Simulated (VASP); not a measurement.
# B3As4 (P-3m1) in VASP: notebook

B3As4 is run at these levels: PBE; tasks: single point.

Program: VASP 6.6.1. These are calculated values, not measurements. Logs are shortened: lines on timing, memory, paths and dates and some standing lists are left out, and cuts for length are marked.

### 1 The cell of the first run

Symmetry: P-3m1, No. 164, trigonal system. Conventional cell: a = 3.412 Å, b = 3.412 Å, c = 10.500 Å, α = 90.00°, β = 90.00°, γ = 120.00°. B (site symmetry 3m) has 1 B at 1.74 Å and 3 As at 2.09 Å within 2.3 Å. Within 3.0 Å of B (site symmetry -3m) lie 6 As at 2.28 Å. As (site symmetry 3m) has 3 B at 2.28 Å and 4 As at 2.53 to 3.03 Å within 3.1 Å. Within 2.8 Å of As (site symmetry 3m) lie 3 B at 2.09 Å and 1 As at 2.53 Å.

The cell was generated, and may not be a known phase.

### 2 Single point, PBE

INCAR reads:

```
ALGO = Normal
EDIFF = 1E-6
ENCUT = 500
GGA = PE
GGA_COMPAT = F
ISIF = 2
ISMEAR = 0
LASPH = T
LCHARG = T
LELF = T
LREAL = F
LVHAR = T
LWAVE = F
NBANDS = 24
NELM = 120
PREC = Accurate
SIGMA = 0.1
```

KPOINTS reads:

```
k-points
0
Gamma
  6 6 2
```

POSCAR reads:

```
B3As4
1.0
    3.4121705465      0.0000000000      0.0000000000
   -1.7060852732      2.9550263753      0.0000000000
    0.0000000000      0.0000000000     10.4998713820
B As
3 4
Direct
    0.0000000000      0.0000000000      0.0830744273
    0.0000000000      0.0000000000      0.9169255727
    0.0000000000      0.0000000000      0.5000000000
    0.3333333333      0.6666666667      0.3901211395
    0.6666666667      0.3333333333      0.6098788605
    0.6666666667      0.3333333333      0.8508595210
    0.3333333333      0.6666666667      0.1491404790
```

Potentials or basis: VASP PAW PBE potentials, release 64 (B, As).

Run with:

```
cat potpaw_PBE.64/B/POTCAR potpaw_PBE.64/As/POTCAR > POTCAR
mpirun -np 1 vasp_std > vasp.out
```

OUTCAR:

```text
EDIFF = 1E-6
   ENCUT = 500
   GGA = PE
   ISIF = 2
   ISMEAR = 0
   LASPH = T
   LREAL = F
   NELM = 120
   PREC = Accurate

 ion  position               nearest neighbor table
   1  0.000  0.000  0.083-   2 1.74   7 2.09   7 2.09   7 2.09
   2  0.000  0.000  0.917-   1 1.74   6 2.09   6 2.09   6 2.09
   3  0.000  0.000  0.500-   4 2.28   5 2.28   4 2.28   5 2.28   5 2.28   4 2.28
   4  0.333  0.667  0.390-   3 2.28   3 2.28   3 2.28   7 2.53
   5  0.667  0.333  0.610-   3 2.28   3 2.28   3 2.28   6 2.53
   6  0.667  0.333  0.851-   2 2.09   2 2.09   2 2.09   5 2.53
   7  0.333  0.667  0.149-   1 2.09   1 2.09   1 2.09   4 2.53

  LATTYP: Found a hexagonal cell.
 ALAT       =     3.4121705465
 C/A-ratio  =     3.0771824676

  Lattice vectors:

 A1 = (   3.4121705465,   0.0000000000,   0.0000000000)
 A2 = (  -1.7060852732,   2.9550263753,   0.0000000000)
 A3 = (   0.0000000000,   0.0000000000,  10.4998713820)

Analysis of symmetry for initial positions (statically):
=====================================================================
 Subroutine PRICEL returns:
 Original cell was already a primitive cell.

 Routine SETGRP: Setting up the symmetry group for a
 hexagonal supercell.

 Subroutine GETGRP returns: Found 12 space group operations
 (whereof 12 operations were pure point group operations)
 out of a pool of 24 trial point group operations.

The static configuration has the point symmetry D_3d.

Analysis of symmetry for dynamics (positions and initial velocities):
=====================================================================
 Subroutine PRICEL returns:
 Original cell was already a primitive cell.

 Routine SETGRP: Setting up the symmetry group for a
 hexagonal supercell.

 Subroutine GETGRP returns: Found 12 space group operations
 (whereof 12 operations were pure point group operations)
 out of a pool of 24 trial point group operations.

The dynamic configuration has the point symmetry D_3d.

 Subroutine INISYM returns: Found 12 space group operations
 (whereof 12 operations are pure point group operations),
 and found     1 'primitive' translations

----------------------------------------------------------------------------------------

                                     Primitive cell

  volume of cell :     105.8708

  direct lattice vectors                    reciprocal lattice vectors
     3.412170547  0.000000000  0.000000000     0.293068587  0.169203227  0.000000000
    -1.706085273  2.955026375  0.000000000     0.000000000  0.338406455  0.000000000
     0.000000000  0.000000000 10.499871382     0.000000000  0.000000000  0.095239262

  length of vectors
     3.412170547  3.412170546 10.499871382     0.338406455  0.338406455  0.095239262

  position of ions in fractional coordinates (direct lattice)
     0.000000000  0.000000000  0.083074427
     0.000000000  0.000000000  0.916925573
     0.000000000  0.000000000  0.500000000
     0.333333333  0.666666667  0.390121140
     0.666666667  0.333333333  0.609878860
     0.666666667  0.333333333  0.850859521
     0.333333333  0.666666667  0.149140479

  ion indices of the primitive-cell ions
   primitive index   ion index
                 1           1
                 2           2
                 3           3
                 4           4
                 5           5
                 6           6
                 7           7

----------------------------------------------------------------------------------------

 KPOINTS: k-points

Automatic generation of k-mesh.
 Grid dimensions read from file:
 generate k-points for:    6    6    2

 Generating k-lattice:

  Cartesian coordinates                     Fractional coordinates (reciprocal lattice)
     0.048844764  0.028200538  0.000000000     0.166666667 -0.000000000  0.000000000
     0.000000000  0.056401076  0.000000000     0.000000000  0.166666667  0.000000000
     0.000000000  0.000000000  0.047619631     0.000000000  0.000000000  0.500000000

  Length of vectors
     0.056401076  0.056401076  0.047619631

  Shift w.r.t. Gamma in fractional coordinates (k-lattice)
     0.000000000  0.000000000  0.000000000

 Subroutine IBZKPT returns following result:
 ===========================================

 Found     14 irreducible k-points:

 Following reciprocal coordinates:
            Coordinates               Weight
  0.000000  0.000000  0.000000      1.000000
  0.166667  0.000000  0.000000      6.000000
  0.333333  0.000000  0.000000      6.000000
  0.500000  0.000000  0.000000      3.000000
  0.166667  0.166667  0.000000      6.000000
  0.333333  0.166667  0.000000     12.000000
  0.333333  0.333333  0.000000      2.000000
  0.000000  0.000000  0.500000      1.000000
  0.166667  0.000000  0.500000      6.000000
  0.333333  0.000000  0.500000      6.000000
  0.500000  0.000000  0.500000      3.000000
  0.166667  0.166667  0.500000      6.000000
  0.333333  0.166667  0.500000     12.000000
  0.333333  0.333333  0.500000      2.000000
   k-points           NKPTS =     14   k-points in BZ     NKDIM =     14   number of bands    NBANDS=     24
   number of dos      NEDOS =    301   number of ions     NIONS =      7
   total plane-waves  NPLWV =  62720
   dimension x,y,z NGX =    28 NGY =   28 NGZ =   80
   dimension x,y,z NGXF=    56 NGYF=   56 NGZF=  160
   ions per type =               3   4
   NGX,Y,Z   is equivalent  to a cutoff of  13.64, 13.64, 12.67 a.u.
   NGXF,Y,Z  is equivalent  to a cutoff of  27.28, 27.28, 25.33 a.u.
 SYSTEM =  unknown system
   PREC   = accura    normal or accurate (medium, high low for compatibility)
   ISTART =      0    job   : 0-new  1-cont  2-samecut
   ICHARG =      2    charge: 1-file 2-atom 10-const
   ISPIN  =      1    spin polarized calculation?
   LNONCOLLINEAR =      F non collinear calculations
   LSORBIT =      F    spin-orbit coupling
   LASPH  =      T    aspherical Exc in radial PAW
   ENCUT  =  500.0 eV  36.75 Ry    6.06 a.u.   6.22  6.22 19.14*2*pi/ulx,y,z
   NELM   =    120;   NELMIN=  2; NELMDL= -5     # of ELM steps
   EDIFF  = 0.1E-05   stopping-criterion for ELM
   LREAL  =      F    real-space projection
   EDIFFG = 0.1E-04   stopping-criterion for IOM
   NSW    =      0    number of steps for IOM
   IBRION =     -1    ionic relax: 0-MD 1-quasi-New 2-CG
   NFREE  =      0    steps in history (QN), initial steepest desc. (CG)
   ISIF   =      2    stress and relaxation
   ISYM   =      2    0-nonsym 1-usesym 2-fastsym
   POTIM  = 0.5000    time-step for ionic-motion
   TEBEG  =    0.0;   TEEND  =   0.0 temperature during run
   PSTRESS=    0.0 pullay stress
   NELECT =      29.0000    total number of electrons
   NUPDOWN=      -1.0000    fix difference up-down
   EMIN   =  10.00;   EMAX   =-10.00  energy-range for DOS
   EFERMI =   0.00;   METHOD = LEGACY
   ISMEAR =     0;   SIGMA  =   0.10  broadening in eV -4-tet -1-fermi 0-gaus
   EFERMI_NEDOS =   21; number of points for ismear=-14 and -15
   IALGO  =     38    algorithm
   IMIX   =      4    mixing-type and parameters
     AMIX     =   0.40;   BMIX     =  1.00
     AMIX_MAG =   1.60;   BMIX_MAG =  1.00
  volume/ion in A,a.u.               =      15.12       102.06
  Fermi-wavevector in a.u.,A,eV,Ry     =   1.063201  2.009159 15.379983  1.130397
  Thomas-Fermi vector in A             =   2.198678
   LORBIT       =      0    0 simple, 1 ext, 2 COOP (PROOUT), +10 PAW based schemes
   GGA     = PE    functional components
   LHFCALC =     F    Hartree Fock is set to
   AEXX    =    0.0000 exact exchange contribution
   IVDW    =     0    specifies the selected vdW correction
   LEPSILON=     F    determine dielectric tensor
   LRPA    =     F    only Hartree local field effects (RPA)
 non-spin polarized calculation
 Gauss-broadening in eV      SIGMA  =   0.10
  energy-cutoff  :      500.00
  volume of cell :      105.87
 maximum number of plane-waves:      2715
 NGX is ok and might be reduce to    28
   NGX = 13   NGY = 13   NGZ = 39

 number of electron      29.0000002 magnetization

 Free energy of the ion-electron system (eV)
  ---------------------------------------------------
  ext. energy  EPLUGINS =         0.00000000
  ---------------------------------------------------
  free energy    TOTEN  =       -36.75754710 eV

  energy without entropy =      -36.75305997  energy(sigma->0) =      -36.75530354

 E-fermi :   5.7825     XC(G=0): -10.4047

 val. band max:        5.7506091813   @ k =   0.1667   0.1667   0.5000
 cond. band min:       6.1108846845   @ k =   0.5000   0.0000   0.5000
 fundamental gap:      0.3602755032
 Fermi energy:         5.7825000817

 k-point     1 :       0.0000    0.0000    0.0000
  band No.  band energies     occupation
      1      -9.4394      2.00000
      2      -8.4810      2.00000
      3      -7.9773      2.00000
      4      -5.3142      2.00000
      5      -2.3206      2.00000
      6       2.0265      2.00000
[... 16 lines left out ...]
     23       9.8036      0.00000
     24      10.5174      0.00000

 k-point     2 :       0.1667    0.0000    0.0000
  band No.  band energies     occupation
      1      -9.0423      2.00000
      2      -8.0754      2.00000
      3      -7.6233      2.00000
      4      -4.9878      2.00000
      5      -2.0549      2.00000
      6       1.6502      2.00000
[... 16 lines left out ...]
     23      10.9873      0.00000
     24      11.3788      0.00000

 k-point     3 :       0.3333    0.0000    0.0000
  band No.  band energies     occupation
      1      -7.9199      2.00000
      2      -6.8982      2.00000
      3      -6.7201      2.00000
      4      -4.3184      2.00000
      5      -2.1185      2.00000
      6      -0.8014      2.00000
[... 16 lines left out ...]
     23      12.0042      0.00000
     24      13.0145      0.00000
[... 244 lines left out ...]
 k-point    13 :       0.3333    0.1667    0.5000
  band No.  band energies     occupation
      1      -6.8226      2.00000
      2      -6.5951      2.00000
      3      -5.2782      2.00000
      4      -4.5907      2.00000
      5      -2.6232      2.00000
      6      -1.8682      2.00000
[... 16 lines left out ...]
     23      11.6077      0.00000
     24      12.6706      0.00000

 k-point    14 :       0.3333    0.3333    0.5000
  band No.  band energies     occupation
      1      -6.0732      2.00000
      2      -6.0732      2.00000
      3      -4.5204      2.00000
      4      -4.5204      2.00000
      5      -3.2851      2.00000
      6      -2.6502      2.00000
[... 16 lines left out ...]
     23      12.3898      0.00000
     24      13.2487      0.00000

------------------------ aborting loop because EDIFF is reached ----------------------------------------

  FORCE on cell =-STRESS in cart. coord.  units (eV):
  Direction    XX          YY          ZZ          XY          YZ          ZX
  --------------------------------------------------------------------------------------
  -------------------------------------------------------------------------------------
  Total        0.2475079      0.2475079      0.1975902      0.0000000      0.0000000      0.0000000
  in kB        3.7456190      3.7456190      2.9901983      0.0000000      0.0000000      0.0000000
  external PRESSURE =       3.4938121 kB  Pullay stress =       0.0000000 kB

 VOLUME and BASIS-vectors are now :
 -----------------------------------------------------------------------------
  energy-cutoff  :      500.00
  volume of cell :      105.87
      direct lattice vectors                 reciprocal lattice vectors
     3.412170547  0.000000000  0.000000000     0.293068587  0.169203227  0.000000000
    -1.706085273  2.955026375  0.000000000     0.000000000  0.338406455  0.000000000
     0.000000000  0.000000000 10.499871382     0.000000000  0.000000000  0.095239262

 POSITION                                       TOTAL-FORCE (eV/Angst)
 -----------------------------------------------------------------------------------
      0.00000      0.00000      0.87227        -0.000000      0.000000     -0.029568
      0.00000      0.00000      9.62760         0.000000      0.000000      0.029568
      0.00000      0.00000      5.24994         0.000000      0.000000      0.000000
     -0.00000      1.97002      4.09622        -0.000000     -0.000000      0.004489
      1.70609      0.98501      6.40365         0.000000      0.000000     -0.004489
      1.70609      0.98501      8.93392        -0.000000     -0.000000     -0.004861
     -0.00000      1.97002      1.56596        -0.000000      0.000000      0.004861
 -----------------------------------------------------------------------------------
    total drift:                               -0.000000      0.000000     -0.000000

  FREE ENERGIE OF THE ION-ELECTRON SYSTEM (eV)
  ---------------------------------------------------
  free  energy   TOTEN  =       -36.7575470964 eV

  energy  without entropy=      -36.7530599749  energy(sigma->0) =      -36.75530354
```

It took 36 s on 1 thread of Intel Xeon Platinum 8375C at 2.90GHz (Ice Lake), shared host; peak memory 0.23 GiB.

Results:

- Free energy: -36.7575 eV
- Pressure: 0.3 GPa
- Largest force: 0.030 eV/Å
- Band gap on the k mesh: zero (an odd number of electrons rules out a gap without spin polarisation)

Forces on the atoms (eV/Å):
```
B    0.000  0.000 -0.030
B    0.000  0.000  0.030
B    0.000  0.000  0.000
As   0.000  0.000  0.004
As   0.000  0.000 -0.004
As   0.000  0.000 -0.005
As   0.000  0.000  0.005
```

Stress tensor (GPa, compression positive):
```
0.37 0.00 0.00
0.00 0.37 0.00
0.00 0.00 0.30
```

### 3 Single point, PBE

This run uses another cell than the first one, of 15.99 Å³/atom.

INCAR reads:

```
PREC     = Accurate       # precision mode
ENCUT    = 500            # plane-wave cutoff, eV
EDIFF    = 1E-6           # SCF threshold, eV
ISMEAR   = 0              # smearing method
SIGMA    = 0.1            # smearing width, eV
LREAL    = F              # projectors in reciprocal space
LASPH    = T              # aspherical terms in the spheres
NELM     = 120            # most SCF steps
ALGO     = Normal         # electronic algorithm
ISIF     = 2              # what is computed and relaxed
LWAVE    = F              # write WAVECAR
LCHARG   = F              # write CHGCAR
GGA      = PE             # functional
NBANDS   = 24             # bands
GGA_COMPAT= F
```

KPOINTS reads:

```
Automatic mesh
0
Gamma
  6 6 2
```

POSCAR reads:

```
B3As4
1.0
    3.3602428177      0.0000000000      0.0000000000
   -1.6801214088      2.9100556430      0.0000000000
    0.0000000000      0.0000000000     11.4483215342
B As
3 4
Direct
    0.0000000000      0.0000000000      0.0778613532
    0.0000000000      0.0000000000      0.9221386468
    0.0000000000      0.0000000000      0.5000000000
    0.3333333333      0.6666666667      0.3980137227
    0.6666666667      0.3333333333      0.6019862773
    0.6666666667      0.3333333333      0.8608278390
    0.3333333333      0.6666666667      0.1391721610
```

Potentials or basis: VASP PAW PBE potentials, release 64 (B, As).

Run with:

```
cat potpaw_PBE.64/B/POTCAR potpaw_PBE.64/As/POTCAR > POTCAR
mpirun -np 1 vasp_std > vasp.out
```

It took 33 s on 1 thread of Intel Xeon Platinum 8375C at 2.90GHz (Ice Lake), shared host; peak memory 0.24 GiB.

The run converged. Its results:

- Free energy: -36.2849 eV
- Pressure: -0.5 GPa
- Largest force: 0.603 eV/Å
- Band gap on the k mesh: zero (an odd number of electrons rules out a gap without spin polarisation)

Forces in eV/Å, atoms in the order of the input:
```
B    0.000  0.000 -0.039
B    0.000  0.000  0.039
B    0.000  0.000  0.000
As   0.000  0.000 -0.603
As   0.000  0.000  0.603
As   0.000  0.000 -0.550
As   0.000  0.000  0.550
```

Stress tensor (GPa, compression positive):
```
 1.97  0.00  0.00
 0.00  1.97  0.00
 0.00  0.00 -5.44
```

Levels at points of the mesh, in eV from the Fermi level:
```
           k point  band 10  band 11  band 12  band 13  band 14  band 15  band 16  band 17  band 18  band 19
(0.00, 0.00, 0.00)    -0.63    -0.63     0.12     0.12     1.20     1.20     2.00     2.03     3.80     3.98
(0.50, 0.00, 0.00)    -3.45    -3.44    -3.24    -1.82    -0.96    -0.43     0.84     1.38     1.76     2.52
(0.00, 0.00, 0.50)    -0.65    -0.65    -0.59     0.15     0.15     1.17     1.17     3.21     3.88     3.98
(0.50, 0.00, 0.50)    -3.41    -3.29    -2.59    -2.57    -1.80     0.65     0.84     1.23     1.35     2.46
```

Caveat: the stress differs along the axes, from -5 to 2 GPa.

The gap in the log of VASP goes by the Fermi energy; the results here count the filled bands.